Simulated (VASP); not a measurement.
# SnBi2O5 (Pmmn) in VASP: a series of runs, part 2 of 2

VASP 6.6.1. Earlier steps stand in the parts before.

### Step 3. Single point, PBE

Input file INCAR:

```
SYSTEM = SnBi2O5
PREC = Accurate
ENCUT = 520
EDIFF = 1E-7
ISMEAR = 0
SIGMA = 0.1
LREAL = Auto
LASPH = .True.
NELM = 60
ALGO = Normal
ISIF = 2
LWAVE = .False.
LCHARG = .True.
GGA = PE
LELF = .True.
LVHAR = .True.
NBANDS = 88
```

Input file KPOINTS:

```
regular mesh
0
Gamma
  4 4 2
  0 0 0
```

Input file POSCAR:

```
SnBi2O5
1.0
   -4.0546153287      0.0000000000      0.0000000000
    0.0000000000      0.0000000000     -5.6990492484
    0.0000000000    -10.5447116059      0.0000000000
Sn Bi O
2 4 10
Direct
    0.5000000000      0.2954474514      0.5000000000
    0.0000000000      0.7045525486      0.0000000000
    0.0000000000      0.7418264606      0.3240901281
    1.0000000000      0.7418264606      0.6759098719
    0.5000000000      0.2581735394      0.8240901281
    0.5000000000      0.2581735394      0.1759098719
    0.5000000000      0.5303469729      0.3357618443
    0.5000000000      0.0504323151      0.3560738242
    0.5000000000      0.5303469729      0.6642381557
    0.5000000000      0.0504323151      0.6439261758
    0.0000000000      0.3865846925      0.5000000000
    0.0000000000      0.4696530271      0.8357618443
    0.0000000000      0.9495676849      0.8560738242
    0.0000000000      0.4696530271      0.1642381557
    0.0000000000      0.9495676849      0.1439261758
    0.5000000000      0.6134153075      0.0000000000
```

Potentials or basis: VASP PAW PBE potentials, release 64 (Sn_d, Bi_d, O).

Started as:

```sh
> cat potpaw_PBE.64/Sn_d/POTCAR potpaw_PBE.64/Bi_d/POTCAR potpaw_PBE.64/O/POTCAR > POTCAR
> mpirun -np 1 vasp_std > vasp.out
```

OUTCAR:

```text
SYSTEM = SnBi2O5
   PREC = Accurate
   ENCUT = 520
   EDIFF = 1E-7
   ISMEAR = 0
   LREAL = Auto
   LASPH = .True.
   NELM = 60
   ISIF = 2
   GGA = PE

 ion  position               nearest neighbor table
   1  0.500  0.295  0.500-   8 2.06  10 2.06  11 2.09  11 2.09   9 2.19   7 2.19   5 3.42   6 3.42
                             3 3.74   3 3.74   4 3.74   4 3.74
   2  0.000  0.705  0.000-  13 2.06  15 2.06  16 2.09  16 2.09  14 2.19  12 2.19   3 3.42   4 3.42
                             5 3.74   5 3.74   6 3.74   6 3.74
   3  0.000  0.742  0.324-  15 2.24  14 2.29   7 2.36   7 2.36   8 2.70   8 2.70  11 2.75   2 3.42
                             4 3.71   1 3.74   1 3.74   6 3.76   6 3.76   6 3.90   6 3.90
   4  0.000  0.742  0.676-  13 2.24  12 2.29   9 2.36   9 2.36  10 2.70  10 2.70  11 2.75   2 3.42
                             3 3.71   1 3.74   1 3.74   5 3.76   5 3.76   5 3.90   5 3.90
   5  0.500  0.258  0.824-  10 2.24   9 2.29  12 2.36  12 2.36  13 2.70  13 2.70  16 2.75   1 3.42
                             6 3.71   2 3.74   2 3.74   4 3.76   4 3.76   4 3.90   4 3.90
   6  0.500  0.258  0.176-   8 2.24   7 2.29  14 2.36  14 2.36  15 2.70  15 2.70  16 2.75   1 3.42
                             5 3.71   2 3.74   2 3.74   3 3.76   3 3.76   3 3.90   3 3.90
   7  0.500  0.530  0.336-   1 2.19   6 2.29   3 2.36   3 2.36
   8  0.500  0.050  0.356-   1 2.06   6 2.24   3 2.70   3 2.70
   9  0.500  0.530  0.664-   1 2.19   5 2.29   4 2.36   4 2.36
  10  0.500  0.050  0.644-   1 2.06   5 2.24   4 2.70   4 2.70
  11  0.000  0.387  0.500-   1 2.09   1 2.09   4 2.75   3 2.75
  12  0.000  0.470  0.836-   2 2.19   4 2.29   5 2.36   5 2.36
  13  0.000  0.950  0.856-   2 2.06   4 2.24   5 2.70   5 2.70
  14  0.000  0.470  0.164-   2 2.19   3 2.29   6 2.36   6 2.36
  15  0.000  0.950  0.144-   2 2.06   3 2.24   6 2.70   6 2.70
  16  0.500  0.613  0.000-   2 2.09   2 2.09   6 2.75   5 2.75

  LATTYP: Found a simple orthorhombic cell.
 ALAT       =     4.0546153287
 B/A-ratio  =     1.4055708832
 C/A-ratio  =     2.6006688061

  Lattice vectors:

 A1 = (  -4.0546153287,   0.0000000000,   0.0000000000)
 A2 = (   0.0000000000,   0.0000000000,  -5.6990492484)
 A3 = (   0.0000000000, -10.5447116059,   0.0000000000)

Analysis of symmetry for initial positions (statically):
[... 176 lines left out ...]
   IVDW    =     0    specifies the selected vdW correction
   LEPSILON=     F    determine dielectric tensor
   LRPA    =     F    only Hartree local field effects (RPA)
 non-spin polarized calculation
 Gauss-broadening in eV      SIGMA  =   0.10
  energy-cutoff  :      520.00
  volume of cell :      243.66
 maximum number of plane-waves:      6580
   NGX = 15   NGY = 21   NGZ = 39

 number of electron     148.0000002 magnetization

 Free energy of the ion-electron system (eV)
  ---------------------------------------------------
  ext. energy  EPLUGINS =         0.00000000
  ---------------------------------------------------
  free energy    TOTEN  =       -94.71095607 eV

  energy without entropy =      -94.71095607  energy(sigma->0) =      -94.71095607

 E-fermi :   5.9524     XC(G=0): -10.5161

 val. band max:        5.4947532476   @ k =   0.5000   0.5000   0.0000
 cond. band min:       7.7639190617   @ k =   0.0000   0.0000   0.0000
 fundamental gap:      2.2691658141
 Fermi energy:         5.9524416256

 k-point     1 :       0.0000    0.0000    0.0000
  band No.  band energies     occupation
      1     -16.5528      2.00000
      2     -16.5252      2.00000
      3     -16.4413      2.00000
      4     -16.4309      2.00000
      5     -16.4127      2.00000
      6     -16.3976      2.00000
[... 1591 lines left out ...]
     85      11.7981      0.00000
     86      11.7981      0.00000
 [bands above 86 left out]

------------------------ aborting loop because EDIFF is reached ----------------------------------------

  FORCE on cell =-STRESS in cart. coord.  units (eV):
  Direction    XX          YY          ZZ          XY          YZ          ZX
  --------------------------------------------------------------------------------------
  -------------------------------------------------------------------------------------
  Total        0.2524692      0.4820532      0.2827451      0.0000000      0.0000000      0.0000000
  in kB        1.6600924      3.1697047      1.8591689      0.0000000      0.0000000      0.0000000
  external PRESSURE =       2.2296553 kB  Pullay stress =       0.0000000 kB

 VOLUME and BASIS-vectors are now :
 -----------------------------------------------------------------------------
  energy-cutoff  :      520.00
  volume of cell :      243.66
      direct lattice vectors                 reciprocal lattice vectors
    -4.054615329  0.000000000  0.000000000    -0.246632521  0.000000000  0.000000000
     0.000000000  0.000000000 -5.699049248     0.000000000  0.000000000 -0.175467864
     0.000000000-10.544711606  0.000000000     0.000000000 -0.094834267  0.000000000

 POSITION                                       TOTAL-FORCE (eV/Angst)
 -----------------------------------------------------------------------------------
     -2.02731     -5.27236     -1.68377         0.000000      0.000000     -0.026165
      0.00000      0.00000     -4.01528         0.000000      0.000000      0.026165
      0.00000     -3.41744     -4.22771         0.000000     -0.036330     -0.049489
      0.00000     -7.12727     -4.22771         0.000000      0.036330     -0.049489
     -2.02731     -8.68979     -1.47134        -0.000000     -0.036330      0.049489
     -2.02731     -1.85492     -1.47134        -0.000000      0.036330      0.049489
[... 8 lines left out ...]
      0.00000     -1.51766     -5.41163         0.000000     -0.015026     -0.045463
     -2.02731      0.00000     -3.49588         0.000000      0.000000      0.012720
 -----------------------------------------------------------------------------------
    total drift:                               -0.000000     -0.000000      0.000000

  FREE ENERGIE OF THE ION-ELECTRON SYSTEM (eV)
  ---------------------------------------------------
  free  energy   TOTEN  =       -94.7109560655 eV

  energy  without entropy=      -94.7109560655  energy(sigma->0) =      -94.71095607
```

OSZICAR:

```text
N       E                     dE             d eps       ncg     rms          rms(c)
DAV:   1     0.239152361034E+04    0.23915E+04   -0.69965E+04  3464   0.228E+03
DAV:   2     0.420084751174E+03   -0.19714E+04   -0.18982E+04  3344   0.731E+02
DAV:   3    -0.642585997274E+02   -0.48434E+03   -0.46427E+03  3568   0.293E+02
[... 11 lines left out ...]
DAV:  15    -0.947109571157E+02   -0.19920E-05   -0.79342E-06  4016   0.121E-02    0.629E-03
DAV:  16    -0.947109569358E+02    0.17990E-06   -0.39765E-06  3800   0.886E-03    0.503E-03
DAV:  17    -0.947109563847E+02    0.55102E-06   -0.13521E-06  3832   0.649E-03    0.175E-03
DAV:  18    -0.947109560973E+02    0.28741E-06   -0.25124E-07  2520   0.242E-03    0.807E-04
DAV:  19    -0.947109560655E+02    0.31805E-07   -0.84144E-08  1736   0.133E-03
   1 F= -.94710956E+02 E0= -.94710956E+02  d E =-.282543E-11
```

Run time: 8.3 min. Hardware: 1 thread of Oxide Virtual Turin-like, shared host; peak memory 0.41 GiB.

Results:

| Item | Value |
| --- | --- |
| Free energy | -94.7110 eV |
| Pressure | 0.2 GPa |
| Largest force | 0.061 eV/Å |
| Band gap on the k mesh | 2.27 eV (least direct gap 2.35 eV) |

Forces on the atoms (eV/Å):
```
Sn   0.000  0.000 -0.026
Sn   0.000  0.000  0.026
Bi   0.000 -0.036 -0.049
Bi   0.000  0.036 -0.049
Bi   0.000 -0.036  0.049
Bi   0.000  0.036  0.049
O    0.000  0.001 -0.007
O    0.000  0.015  0.045
O    0.000 -0.001 -0.007
O    0.000 -0.015  0.045
O    0.000  0.000 -0.013
O    0.000  0.001  0.007
O    0.000  0.015 -0.045
O    0.000 -0.001  0.007
O    0.000 -0.015 -0.045
O    0.000  0.000  0.013
```

Stress tensor (GPa, compression positive):
```
0.17 0.00 0.00
0.00 0.32 0.00
0.00 0.00 0.19
```

Levels at points of the mesh, in eV from the valence-band top:
| k point | band 72 | band 73 | band 74 | band 75 | band 76 | band 77 |
| --- | --- | --- | --- | --- | --- | --- |
| (0.00, 0.00, 0.00) | -0.69 | -0.51 | -0.08 | 2.27 | 3.31 | 3.52 |
| (0.50, 0.00, 0.00) | -0.34 | -0.12 | -0.12 | 2.57 | 2.57 | 4.05 |
| (0.00, 0.50, 0.00) | -0.34 | -0.30 | -0.15 | 2.74 | 2.93 | 3.69 |
| (0.50, 0.50, 0.00) | -0.35 | 0.00 | 0.00 | 3.86 | 3.86 | 4.41 |
| (0.00, 0.00, 0.50) | -0.77 | -0.35 | -0.35 | 3.06 | 3.06 | 3.55 |
| (0.50, 0.00, 0.50) | -0.28 | -0.12 | -0.12 | 3.12 | 3.12 | 3.44 |
| (0.00, 0.50, 0.50) | -0.46 | -0.22 | -0.22 | 3.12 | 3.12 | 3.86 |
| (0.50, 0.50, 0.50) | -0.31 | -0.08 | -0.08 | 4.06 | 4.06 | 4.45 |

Caveat: spin-orbit coupling is left out, which moves the levels of the heavy elements. A k mesh can miss the band edges.
